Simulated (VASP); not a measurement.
# InSb (rocksalt type) (Fm-3m) in VASP: notebook

The runs below take InSb (rocksalt type) through single point, with PBEsol.

Program: VASP 6.6.1. These are calculated values, not measurements. Logs are shortened: lines on timing, memory, paths and dates and some standing lists are left out, and cuts for length are marked.

## Step 1: The cell of the first run

It takes space group Fm-3m (No. 225, cubic). Conventional cell: a = 4.945 Å, b = 4.945 Å, c = 4.945 Å, α = 90.00°, β = 90.00°, γ = 90.00°. Within 3.3 Å of In (site symmetry m-3m) lie 6 Sb at 2.47 Å. Sb (site symmetry m-3m) has 6 In at 2.47 Å within 3.3 Å.

## Step 2: Single point, PBEsol (15.12 Å³/atom)

File INCAR:

```
SYSTEM = InSb
ALGO = Normal
EDIFF = 1E-6
ENCUT = 520
GGA = PS
ISIF = 2
ISMEAR = -1
LASPH = .True.
LCHARG = .False.
LREAL = .False.
LWAVE = .False.
NBANDS = 16
NELM = 80
PREC = Accurate
SIGMA = 0.1
```

File KPOINTS:

```
k-points
0
Gamma
  12 12 12
  0 0 0
```

File POSCAR:

```
InSb
1.0
    0.0000000000      2.4726982254      2.4726982254
    2.4726982254      0.0000000000      2.4726982254
    2.4726982254      2.4726982254      0.0000000000
In Sb
1 1
Direct
    0.0000000000      0.0000000000      0.0000000000
    0.5000000000      0.5000000000      0.5000000000
```

Potentials or basis: VASP PAW PBE potentials, release 64 (In_d, Sb).

On the command line:

```bash
$ cat potpaw_PBE.64/In_d/POTCAR potpaw_PBE.64/Sb/POTCAR > POTCAR
$ mpirun -np 1 vasp_std > vasp.out
```

OUTCAR:

```text
SYSTEM = InSb
   EDIFF = 1E-6
   ENCUT = 520
   GGA = PS
   ISIF = 2
   ISMEAR = -1
   LASPH = .True.
   LREAL = .False.
   NELM = 80
   PREC = Accurate

 ion  position               nearest neighbor table
   1  0.000  0.000  0.000-   2 2.47   2 2.47   2 2.47   2 2.47   2 2.47   2 2.47
   2  0.500  0.500  0.500-   1 2.47   1 2.47   1 2.47   1 2.47   1 2.47   1 2.47

  LATTYP: Found a face centered cubic cell.
 ALAT       =     4.9453964508

  Lattice vectors:

 A1 = (   0.0000000000,   2.4726982254,   2.4726982254)
 A2 = (   2.4726982254,   0.0000000000,   2.4726982254)
 A3 = (   2.4726982254,   2.4726982254,   0.0000000000)

Analysis of symmetry for initial positions (statically):
=====================================================================
 Subroutine PRICEL returns:
 Original cell was already a primitive cell.

 Routine SETGRP: Setting up the symmetry group for a
 face centered cubic supercell.

 Subroutine GETGRP returns: Found 48 space group operations
 (whereof 48 operations were pure point group operations)
 out of a pool of 48 trial point group operations.

The static configuration has the point symmetry O_h .

Analysis of symmetry for dynamics (positions and initial velocities):
=====================================================================
 Subroutine PRICEL returns:
 Original cell was already a primitive cell.

 Routine SETGRP: Setting up the symmetry group for a
 face centered cubic supercell.

 Subroutine GETGRP returns: Found 48 space group operations
 (whereof 48 operations were pure point group operations)
 out of a pool of 48 trial point group operations.

The dynamic configuration has the point symmetry O_h .

 Subroutine INISYM returns: Found 48 space group operations
 (whereof 48 operations are pure point group operations),
 and found     1 'primitive' translations

----------------------------------------------------------------------------------------

                                     Primitive cell

  volume of cell :      30.2373

  direct lattice vectors                    reciprocal lattice vectors
     0.000000000  2.472698225  2.472698225    -0.202208258  0.202208258  0.202208258
     2.472698225  0.000000000  2.472698225     0.202208258 -0.202208258  0.202208258
     2.472698225  2.472698225  0.000000000     0.202208258  0.202208258 -0.202208258

  length of vectors
     3.496923366  3.496923366  3.496923366     0.350234976  0.350234976  0.350234976

  position of ions in fractional coordinates (direct lattice)
[... 78 lines left out ...]
   NELM   =     80;   NELMIN=  2; NELMDL= -5     # of ELM steps
   EDIFF  = 0.1E-05   stopping-criterion for ELM
   LREAL  =      F    real-space projection
   EDIFFG = 0.1E-04   stopping-criterion for IOM
   NSW    =      0    number of steps for IOM
   IBRION =     -1    ionic relax: 0-MD 1-quasi-New 2-CG
   NFREE  =      0    steps in history (QN), initial steepest desc. (CG)
   ISIF   =      2    stress and relaxation
   ISYM   =      2    0-nonsym 1-usesym 2-fastsym
   POTIM  = 0.5000    time-step for ionic-motion
   TEBEG  =    0.0;   TEEND  =   0.0 temperature during run
   PSTRESS=    0.0 pullay stress
   NELECT =      18.0000    total number of electrons
   NUPDOWN=      -1.0000    fix difference up-down
   EMIN   =  10.00;   EMAX   =-10.00  energy-range for DOS
   EFERMI =   0.00;   METHOD = LEGACY
   ISMEAR =    -1;   SIGMA  =   0.10  broadening in eV -4-tet -1-fermi 0-gaus
   EFERMI_NEDOS =   21; number of points for ismear=-14 and -15
   IALGO  =     38    algorithm
   IMIX   =      4    mixing-type and parameters
     AMIX     =   0.40;   BMIX     =  1.00
     AMIX_MAG =   1.60;   BMIX_MAG =  1.00
  volume/ion in A,a.u.               =      15.12       102.03
  Fermi-wavevector in a.u.,A,eV,Ry     =   1.377160  2.602456 25.804415  1.896571
  Thomas-Fermi vector in A             =   2.502339
   LORBIT       =      0    0 simple, 1 ext, 2 COOP (PROOUT), +10 PAW based schemes
   GGA     = PS    functional components
   LHFCALC =     F    Hartree Fock is set to
   AEXX    =    0.0000 exact exchange contribution
   IVDW    =     0    specifies the selected vdW correction
   LEPSILON=     F    determine dielectric tensor
   LRPA    =     F    only Hartree local field effects (RPA)
 non-spin polarized calculation
  energy-cutoff  :      520.00
  volume of cell :       30.24
 maximum number of plane-waves:       869
 NGX is ok and might be reduce to    28

 number of electron      18.0000006 magnetization

 Free energy of the ion-electron system (eV)
  ---------------------------------------------------
  ext. energy  EPLUGINS =         0.00000000
  ---------------------------------------------------
  free energy    TOTEN  =        -1.27313107 eV

  energy without entropy =       -1.25226319  energy(sigma->0) =       -1.26269713

 E-fermi :  17.4310     XC(G=0): -13.0708

 val. band max:       17.3565599030   @ k =   0.2500   0.0833   0.0000
 cond. band min:      17.4322098682   @ k =   0.2500   0.1667   0.0833
 fundamental gap:      0.0756499653
 Fermi energy:        17.4310102687

 k-point     1 :       0.0000    0.0000    0.0000
  band No.  band energies     occupation
      1      -0.2173      2.00000
      2       0.6220      2.00000
      3       0.6220      2.00000
      4       0.6333      2.00000
      5       0.6333      2.00000
      6       0.6333      2.00000
[... 433 lines left out ...]
      3       0.4802      2.00000
      4       0.7485      2.00000
      5       0.8484      2.00000
      6       4.7452      2.00000
[... 8 lines left out ...]
     15      27.9972      0.00000
     16      29.3164      0.00000

 [... further k-points ...]

------------------------ aborting loop because EDIFF is reached ----------------------------------------

  FORCE on cell =-STRESS in cart. coord.  units (eV):
  Direction    XX          YY          ZZ          XY          YZ          ZX
  --------------------------------------------------------------------------------------
  -------------------------------------------------------------------------------------
  Total       27.1050993     27.1050993     27.1050993     -0.0000000      0.0000000     -0.0000000
  in kB     1436.2109633   1436.2109633   1436.2109633     -0.0000000      0.0000000     -0.0000000
  external PRESSURE =    1436.2109633 kB  Pullay stress =       0.0000000 kB

 VOLUME and BASIS-vectors are now :
 -----------------------------------------------------------------------------
  energy-cutoff  :      520.00
  volume of cell :       30.24
      direct lattice vectors                 reciprocal lattice vectors
     0.000000000  2.472698225  2.472698225    -0.202208258  0.202208258  0.202208258
     2.472698225  0.000000000  2.472698225     0.202208258 -0.202208258  0.202208258
     2.472698225  2.472698225  0.000000000     0.202208258  0.202208258 -0.202208258

 POSITION                                       TOTAL-FORCE (eV/Angst)
 -----------------------------------------------------------------------------------
      0.00000      0.00000      0.00000         0.000000      0.000000      0.000000
      2.47270      2.47270      2.47270        -0.000000     -0.000000     -0.000000
 -----------------------------------------------------------------------------------
    total drift:                               -0.000000      0.000000      0.000000

  FREE ENERGIE OF THE ION-ELECTRON SYSTEM (eV)
  ---------------------------------------------------
  free  energy   TOTEN  =        -1.2731310742 eV

  energy  without entropy=       -1.2522631937  energy(sigma->0) =       -1.26269713
```

OSZICAR:

```text
N       E                     dE             d eps       ncg     rms          rms(c)
DAV:   1     0.119346874685E+03    0.11935E+03   -0.81771E+03  2344   0.144E+03
DAV:   2     0.453000754544E+01   -0.11482E+03   -0.11120E+03  2608   0.318E+02
DAV:   3    -0.154104691627E+01   -0.60711E+01   -0.60096E+01  2832   0.715E+01
DAV:   4    -0.167351473995E+01   -0.13247E+00   -0.13242E+00  3016   0.104E+01
DAV:   5    -0.167937521952E+01   -0.58605E-02   -0.58604E-02  3264   0.196E+00    0.109E+01
DAV:   6    -0.138005838855E+01    0.29932E+00   -0.25281E-01  3104   0.156E+01    0.568E+00
DAV:   7    -0.128137508012E+01    0.98683E-01   -0.10658E-01  3648   0.672E+00    0.160E+00
DAV:   8    -0.127322791061E+01    0.81472E-02   -0.13711E-02  3112   0.202E+00    0.387E-01
DAV:   9    -0.127313869571E+01    0.89215E-04   -0.59184E-04  3496   0.477E-01    0.185E-01
DAV:  10    -0.127313132057E+01    0.73751E-05   -0.37150E-05  2696   0.500E-02    0.112E-01
DAV:  11    -0.127313405358E+01   -0.27330E-05   -0.97768E-06  3088   0.321E-02    0.307E-02
DAV:  12    -0.127313108380E+01    0.29698E-05   -0.11576E-06  2120   0.752E-03    0.785E-03
DAV:  13    -0.127313107420E+01    0.96006E-08   -0.91544E-08  1744   0.259E-03
   1 F= -.12731311E+01 E0= -.12626971E+01  d E =-.208679E-01
```

stdout:

```text
POSCAR found type information on POSCAR InSb
 POSCAR found :  2 types and       2 ions
 scaLAPACK will be used
 -----------------------------------------------------------------------------
|                                                                             |
|                                                                             |
|     You enforced a specific xc type in the INCAR file but a different       |
|     I HOPE YOU KNOW WHAT YOU ARE DOING!                                     |
|                                                                             |
 -----------------------------------------------------------------------------

 LDA part: xc-table for (Slater+PW92), standard interpolation
 POSCAR, INCAR and KPOINTS ok, starting setup
 FFT: planning ... GRIDC
 FFT: planning ... GRID_SOFT
 FFT: planning ... GRID
 WAVECAR not read
 entering main loop
```

Run time: 42 s. Hardware: 1 thread of Intel Xeon Platinum 8375C at 2.90GHz (Ice Lake), shared host; peak memory 0.18 GiB.

What came out:

* Free energy: -1.2731 eV
* Pressure: 143.6 GPa
* Band gap on the k mesh: zero (bands 9 and 10 overlap by 3.72 eV)

Caveat: the cell stands under pressure; the PAW data sets were made with another functional, which shifts forces and pressure a little; spin-orbit coupling is left out, which moves the levels of the heavy elements.

## Step 3: Single point, PBEsol (17.59 Å³/atom)

This run uses another cell than the first one, of 17.59 Å³/atom.

File INCAR:

```
PREC = Accurate ; ENCUT = 520
EDIFF = 1E-6 ; ISMEAR = -1
SIGMA = 0.1 ; LREAL = F
LASPH = T ; NELM = 60
ALGO = Normal ; ISIF = 2
LWAVE = F ; LCHARG = T
GGA = PS ; LELF = T
LVHAR = T ; NBANDS = 16
```

File KPOINTS:

```
Automatic mesh
0
Gamma
  12 12 12
```

File POSCAR:

```
InSb
1.0
    0.0000000000      2.6008194958      2.6008194958
    2.6008194958      0.0000000000      2.6008194958
    2.6008194958      2.6008194958      0.0000000000
In Sb
1 1
Direct
    0.0000000000      0.0000000000      0.0000000000
    0.5000000000      0.5000000000      0.5000000000
```

Potentials or basis: VASP PAW PBE potentials, release 64 (In_d, Sb).

On the command line:

```bash
$ cat potpaw_PBE.64/In_d/POTCAR potpaw_PBE.64/Sb/POTCAR > POTCAR
$ mpirun -np 1 vasp_std > vasp.out
```

Wall time 61 s (1 thread of Intel Xeon Platinum 8375C at 2.90GHz (Ice Lake), shared host); peak memory 0.18 GiB.

Results (log left out):

```yaml
Free_energy: -4.5327 eV
Pressure: 74.9 GPa
Band_gap_on_the_k_mesh: zero (bands 9 and 10 overlap by 3.90 eV)
```

Levels at points of the mesh, in eV from the Fermi level:
```tsv
k point	band 7	band 8	band 9	band 10	band 11	band 12
(0.00, 0.00, 0.00)	-0.35	-0.35	-0.35	4.44	5.82	6.46
(0.50, 0.00, 0.00)	-9.75	0.64	0.64	2.23	2.23	2.59
(0.50, 0.50, 0.00)	-8.17	-4.20	-4.20	-2.82	2.06	11.95
```

Caveat: the cell stands under pressure; the PAW data sets were made with another functional, which shifts forces and pressure a little; spin-orbit coupling is left out, which moves the levels of the heavy elements.

## Step 4: Single point, PBEsol (21.99 Å³/atom)

This run uses another cell than the first one, of 21.99 Å³/atom.

File INCAR:

```
SYSTEM = InSb
PREC = Accurate
ENCUT = 520
EDIFF = 1E-7
ISMEAR = -1
SIGMA = 0.1
LREAL = .FALSE.
LASPH = .TRUE.
NELM = 80
ALGO = Normal
ISIF = 2
LWAVE = .FALSE.
LCHARG = .FALSE.
GGA = PS
NBANDS = 16
```

File KPOINTS:

```
regular mesh
0
G
  12 12 12
  0 0 0
```

File POSCAR:

```
InSb
1.0
    0.0000000000      2.8016478721      2.8016478721
    2.8016478721      0.0000000000      2.8016478721
    2.8016478721      2.8016478721      0.0000000000
In Sb
1 1
Direct
    0.0000000000      0.0000000000      0.0000000000
    0.5000000000      0.5000000000      0.5000000000
```

On the command line:

```bash
$ cat potpaw_PBE.64/In_d/POTCAR potpaw_PBE.64/Sb/POTCAR > POTCAR
$ mpirun -np 1 vasp_std > vasp.out
```

Run time: 87 s. Hardware: 1 thread of Intel Xeon Platinum 8375C at 2.90GHz (Ice Lake), shared host; peak memory 0.2 GiB.

The run converged. Its results:

- Free energy: -6.9448 eV
- Pressure: 22.0 GPa
- Band gap on the k mesh: zero (bands 9 and 10 overlap by 3.94 eV)

Levels at points of the mesh, in eV from the Fermi level:
```csv
k point,band 5,band 6,band 7,band 8,band 9,band 10,band 11,band 12,band 13,band 14
"(0.00, 0.00, 0.00)",-14.82,-13.10,-0.14,-0.14,-0.14,1.84,6.35,6.35,6.35,6.81
"(0.50, 0.00, 0.00)",-14.75,-10.37,-8.01,0.51,0.51,2.40,2.40,2.48,4.34,11.34
"(0.50, 0.50, 0.00)",-14.71,-8.95,-6.20,-3.13,-3.07,-3.07,2.66,10.26,10.26,12.23
```

Caveat: the cell stands under pressure; the PAW data sets were made with another functional, which shifts forces and pressure a little; spin-orbit coupling is left out, which moves the levels of the heavy elements.

(Continued in part 2 of 2.)

The gap in the log of VASP goes by the Fermi energy; the results here count the filled bands.